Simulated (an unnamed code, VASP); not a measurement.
# Two plane-wave programs on W

```
W
1.0
    -1.59730    1.59730   -1.59730
    -1.59730   -1.59730    1.59730
     0.00000    6.17707    6.17707
W
4
Direct
  0.00000 0.00000 0.90505
  0.50000 0.50000 0.12929
  0.00000 0.00000 0.38788
  0.50000 0.50000 0.64646
```

Alike in both runs: task single point; functional PBEsol; k mesh 18 × 18 × 5; occupations gaussian, width 0.15 eV; no spin polarisation.

|  | VASP | unnamed code |
| --- | --- | --- |
| version | VASP 6.6.1 | unnamed code |
| potentials or method | VASP PAW PBE potentials, release 64 (W_sv) | scalar-relativistic, plane waves, PAW |
| plane-wave cutoff (eV) | 520 | 420 |
| valence electrons in the cell | 56 | 56 |

|  | VASP | unnamed code | unnamed code less VASP |
| --- | --- | --- | --- |
| gap on the k mesh at the Fermi level (eV) | none | none | - |
| pressure (GPa) | 2.4 | 1.6 | -0.75 |
| traceless stress, the component that is largest in VASP (GPa) | 5.80 | 5.66 | -0.138 |
| rms of the force components (eV/Å) | 1.439 | 1.412 | -0.0263 |

VASP's potentials were made for PBE, not for PBEsol. Atom by atom the forces differ by 0.026 eV/Å (rms over components). A gap of «none» marks a metal or a gap that the smearing closes. The functional is the same, so the differences come from potentials, cutoffs and numerics.

Spin-orbit coupling is off throughout.

Cost of the runs:

- unnamed code: 14 s of wall time on 2 threads of an Arm Neoverse V1, started by `dft run input.yaml --threads 2 --pin off --max-ram 5120MiB --backend cpu --events-out ev --progress --plain --runs-dir out`.

Each run was timed once on a shared host, so it is rough. A time includes anything else that the run computed. The unnamed code was a development build.
